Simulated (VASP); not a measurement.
# InP (F-43m) in VASP: further runs

The runs below take InP through single point, with PBEsol, r2SCAN, PBE.

Everything below comes from runs of VASP 6.6.1. Logs are shortened: lines on timing, memory, paths and dates and some standing lists are left out, and cuts for length are marked.

### 1 The cell of the first run

Symmetry: F-43m, No. 216, cubic system. The conventional cell has a = 5.908 Å, b = 5.908 Å, c = 5.908 Å, α = 90.00°, β = 90.00°, γ = 90.00°. Within 3.4 Å of In (site symmetry -43m) lie 4 P at 2.56 Å. P (site symmetry -43m) has 4 In at 2.56 Å within 3.4 Å.

### 2 Single point, PBEsol

INCAR reads:

```
  PREC = Accurate
  ENCUT = 500
  EDIFF = 1E-6
  ISMEAR = 0
  SIGMA = 0.01
  LREAL = F
  LASPH = T
  NELM = 120
  ALGO = Normal
  ISIF = 2
  LWAVE = F
  LCHARG = T
  GGA = PS
  LELF = T
  LVHAR = T
  NBANDS = 16
  GGA_COMPAT = F
```

KPOINTS reads:

```
regular mesh
0
Gamma
  2 2 2
```

POSCAR reads:

```
InP
1.0
    0.0000000000      2.9537876370      2.9537876370
    2.9537876370      0.0000000000      2.9537876370
    2.9537876370      2.9537876370      0.0000000000
In P
1 1
Direct
    0.0000000000      0.0000000000      0.0000000000
    0.2500000000      0.2500000000      0.2500000000
```

Potentials or basis: VASP PAW PBE potentials, release 64 (In_d, P).

Command:

```
$ cat potpaw_PBE.64/In_d/POTCAR potpaw_PBE.64/P/POTCAR > POTCAR
$ mpirun -np 1 vasp_std > vasp.out
```

OUTCAR:

```text
PREC = Accurate
   ENCUT = 500
   EDIFF = 1E-6
   ISMEAR = 0
   LREAL = F
   LASPH = T
   NELM = 120
   ISIF = 2
   GGA = PS

 ion  position               nearest neighbor table
   1  0.000  0.000  0.000-   2 2.56   2 2.56   2 2.56   2 2.56
   2  0.250  0.250  0.250-   1 2.56   1 2.56   1 2.56   1 2.56

  LATTYP: Found a face centered cubic cell.
 ALAT       =     5.9075752740

  Lattice vectors:

 A1 = (   0.0000000000,   2.9537876370,   2.9537876370)
 A2 = (   2.9537876370,   0.0000000000,   2.9537876370)
 A3 = (   2.9537876370,   2.9537876370,   0.0000000000)

Analysis of symmetry for initial positions (statically):
=====================================================================
 Subroutine PRICEL returns:
 Original cell was already a primitive cell.

 Routine SETGRP: Setting up the symmetry group for a
 face centered cubic supercell.

 Subroutine GETGRP returns: Found 24 space group operations
 (whereof 24 operations were pure point group operations)
 out of a pool of 48 trial point group operations.

The static configuration has the point symmetry T_d .

Analysis of symmetry for dynamics (positions and initial velocities):
=====================================================================
 Subroutine PRICEL returns:
 Original cell was already a primitive cell.

 Routine SETGRP: Setting up the symmetry group for a
 face centered cubic supercell.

 Subroutine GETGRP returns: Found 24 space group operations
 (whereof 24 operations were pure point group operations)
 out of a pool of 48 trial point group operations.

The dynamic configuration has the point symmetry T_d .

 Subroutine INISYM returns: Found 24 space group operations
 (whereof 24 operations are pure point group operations),
 and found     1 'primitive' translations

----------------------------------------------------------------------------------------

                                     Primitive cell

  volume of cell :      51.5428

  direct lattice vectors                    reciprocal lattice vectors
     0.000000000  2.953787637  2.953787637    -0.169274187  0.169274187  0.169274187
     2.953787637  0.000000000  2.953787637     0.169274187 -0.169274187  0.169274187
     2.953787637  2.953787637  0.000000000     0.169274187  0.169274187 -0.169274187

  length of vectors
     4.177286537  4.177286537  4.177286537     0.293191492  0.293191492  0.293191492

  position of ions in fractional coordinates (direct lattice)
     0.000000000  0.000000000  0.000000000
     0.250000000  0.250000000  0.250000000

  ion indices of the primitive-cell ions
   primitive index   ion index
                 1           1
                 2           2

----------------------------------------------------------------------------------------

 KPOINTS: regular mesh

Automatic generation of k-mesh.
 Grid dimensions read from file:
 generate k-points for:    2    2    2

 Generating k-lattice:

  Cartesian coordinates                     Fractional coordinates (reciprocal lattice)
    -0.084637093  0.084637093  0.084637093     0.500000000  0.000000000  0.000000000
     0.084637093 -0.084637093  0.084637093     0.000000000  0.500000000  0.000000000
     0.084637093  0.084637093 -0.084637093     0.000000000  0.000000000  0.500000000

  Length of vectors
     0.146595746  0.146595746  0.146595746

  Shift w.r.t. Gamma in fractional coordinates (k-lattice)
     0.000000000  0.000000000  0.000000000

 Subroutine IBZKPT returns following result:
 ===========================================

 Found      3 irreducible k-points:

 Following reciprocal coordinates:
            Coordinates               Weight
  0.000000  0.000000  0.000000      1.000000
  0.500000  0.000000  0.000000      4.000000
  0.500000  0.500000  0.000000      3.000000
   k-points           NKPTS =      3   k-points in BZ     NKDIM =      3   number of bands    NBANDS=     16
   number of dos      NEDOS =    301   number of ions     NIONS =      2
   total plane-waves  NPLWV =  27000
   dimension x,y,z NGX =    30 NGY =   30 NGZ =   30
   dimension x,y,z NGXF=    60 NGYF=   60 NGZF=   60
   ions per type =               1   1
   NGX,Y,Z   is equivalent  to a cutoff of  11.94, 11.94, 11.94 a.u.
   NGXF,Y,Z  is equivalent  to a cutoff of  23.88, 23.88, 23.88 a.u.
 SYSTEM =  unknown system
   PREC   = accura    normal or accurate (medium, high low for compatibility)
   ISTART =      0    job   : 0-new  1-cont  2-samecut
   ICHARG =      2    charge: 1-file 2-atom 10-const
   ISPIN  =      1    spin polarized calculation?
   LNONCOLLINEAR =      F non collinear calculations
   LSORBIT =      F    spin-orbit coupling
   LASPH  =      T    aspherical Exc in radial PAW
   ENCUT  =  500.0 eV  36.75 Ry    6.06 a.u.   7.62  7.62  7.62*2*pi/ulx,y,z
   NELM   =    120;   NELMIN=  2; NELMDL= -5     # of ELM steps
   EDIFF  = 0.1E-05   stopping-criterion for ELM
   LREAL  =      F    real-space projection
   EDIFFG = 0.1E-04   stopping-criterion for IOM
   NSW    =      0    number of steps for IOM
   IBRION =     -1    ionic relax: 0-MD 1-quasi-New 2-CG
   NFREE  =      0    steps in history (QN), initial steepest desc. (CG)
   ISIF   =      2    stress and relaxation
   ISYM   =      2    0-nonsym 1-usesym 2-fastsym
   POTIM  = 0.5000    time-step for ionic-motion
   TEBEG  =    0.0;   TEEND  =   0.0 temperature during run
   PSTRESS=    0.0 pullay stress
   NELECT =      18.0000    total number of electrons
   NUPDOWN=      -1.0000    fix difference up-down
   EMIN   =  10.00;   EMAX   =-10.00  energy-range for DOS
   EFERMI =   0.00;   METHOD = LEGACY
   ISMEAR =     0;   SIGMA  =   0.01  broadening in eV -4-tet -1-fermi 0-gaus
   EFERMI_NEDOS =   21; number of points for ismear=-14 and -15
   IALGO  =     38    algorithm
   IMIX   =      4    mixing-type and parameters
     AMIX     =   0.40;   BMIX     =  1.00
     AMIX_MAG =   1.60;   BMIX_MAG =  1.00
  volume/ion in A,a.u.               =      25.77       173.91
  Fermi-wavevector in a.u.,A,eV,Ry     =   1.152860  2.178589 18.083301  1.329085
  Thomas-Fermi vector in A             =   2.289508
   LORBIT       =      0    0 simple, 1 ext, 2 COOP (PROOUT), +10 PAW based schemes
   GGA     = PS    functional components
   LHFCALC =     F    Hartree Fock is set to
   AEXX    =    0.0000 exact exchange contribution
   IVDW    =     0    specifies the selected vdW correction
   LEPSILON=     F    determine dielectric tensor
   LRPA    =     F    only Hartree local field effects (RPA)
 non-spin polarized calculation
 Gauss-broadening in eV      SIGMA  =   0.01
  energy-cutoff  :      500.00
  volume of cell :       51.54
 maximum number of plane-waves:      1363
   NGX = 15   NGY = 15   NGZ = 15

 number of electron      17.9999996 magnetization

 Free energy of the ion-electron system (eV)
  ---------------------------------------------------
  ext. energy  EPLUGINS =         0.00000000
  ---------------------------------------------------
  free energy    TOTEN  =        -7.29947075 eV

  energy without entropy =       -7.29947075  energy(sigma->0) =       -7.29947075

 E-fermi :   5.2703     XC(G=0):  -9.1987

 val. band max:        5.2231912723   @ k =   0.0000   0.0000   0.0000
 cond. band min:       5.5899918968   @ k =   0.0000   0.0000   0.0000
 fundamental gap:      0.3668006246
 Fermi energy:         5.2702742071

 k-point     1 :       0.0000    0.0000    0.0000
  band No.  band energies     occupation
      1      -9.3047      2.00000
      2      -9.3047      2.00000
      3      -9.3047      2.00000
      4      -9.1805      2.00000
      5      -9.1805      2.00000
      6      -6.2147      2.00000
[... 8 lines left out ...]
     15      14.4046      0.00000
     16      14.4046      0.00000

 k-point     2 :       0.5000    0.0000    0.0000
  band No.  band energies     occupation
      1      -9.3936      2.00000
      2      -9.2714      2.00000
      3      -9.2714      2.00000
      4      -9.1663      2.00000
      5      -9.1663      2.00000
      6      -4.5025      2.00000
[... 8 lines left out ...]
     15      15.5978      0.00000
     16      15.5978      0.00000

 k-point     3 :       0.5000    0.5000    0.0000
  band No.  band energies     occupation
      1      -9.4531      2.00000
      2      -9.2262      2.00000
      3      -9.2104      2.00000
      4      -9.2104      2.00000
      5      -9.1484      2.00000
      6      -3.8209      2.00000
[... 8 lines left out ...]
     15      15.8116      0.00000
     16      16.8152      0.00000

------------------------ aborting loop because EDIFF is reached ----------------------------------------

  FORCE on cell =-STRESS in cart. coord.  units (eV):
  Direction    XX          YY          ZZ          XY          YZ          ZX
  --------------------------------------------------------------------------------------
  -------------------------------------------------------------------------------------
  Total        0.9288979      0.9288979      0.9288979      0.0000000     -0.0000000      0.0000000
  in kB       28.8742527     28.8742527     28.8742527      0.0000000     -0.0000000      0.0000000
  external PRESSURE =      28.8742527 kB  Pullay stress =       0.0000000 kB

 VOLUME and BASIS-vectors are now :
 -----------------------------------------------------------------------------
  energy-cutoff  :      500.00
  volume of cell :       51.54
      direct lattice vectors                 reciprocal lattice vectors
     0.000000000  2.953787637  2.953787637    -0.169274187  0.169274187  0.169274187
     2.953787637  0.000000000  2.953787637     0.169274187 -0.169274187  0.169274187
     2.953787637  2.953787637  0.000000000     0.169274187  0.169274187 -0.169274187

 POSITION                                       TOTAL-FORCE (eV/Angst)
 -----------------------------------------------------------------------------------
      0.00000      0.00000      0.00000         0.000000     -0.000000     -0.000000
      1.47689      1.47689      1.47689        -0.000000      0.000000      0.000000
 -----------------------------------------------------------------------------------
    total drift:                                0.000000      0.000000     -0.000000

  FREE ENERGIE OF THE ION-ELECTRON SYSTEM (eV)
  ---------------------------------------------------
  free  energy   TOTEN  =        -7.2994707539 eV

  energy  without entropy=       -7.2994707539  energy(sigma->0) =       -7.29947075
```

It took 11 s on 1 thread of Intel Xeon 8259CL, shared host; peak memory 0.16 GiB.

Results:

```yaml
Free_energy: -7.2995 eV
Pressure: 2.9 GPa
Band_gap_on_the_k_mesh: 0.37 eV, direct
```

Caveat: the k points lie up to 0.92 Å⁻¹ apart; the PAW data sets were made with another functional, which shifts forces and pressure a little; spin-orbit coupling is left out, which moves the levels of the heavy elements.

[end of part 1 of 2]
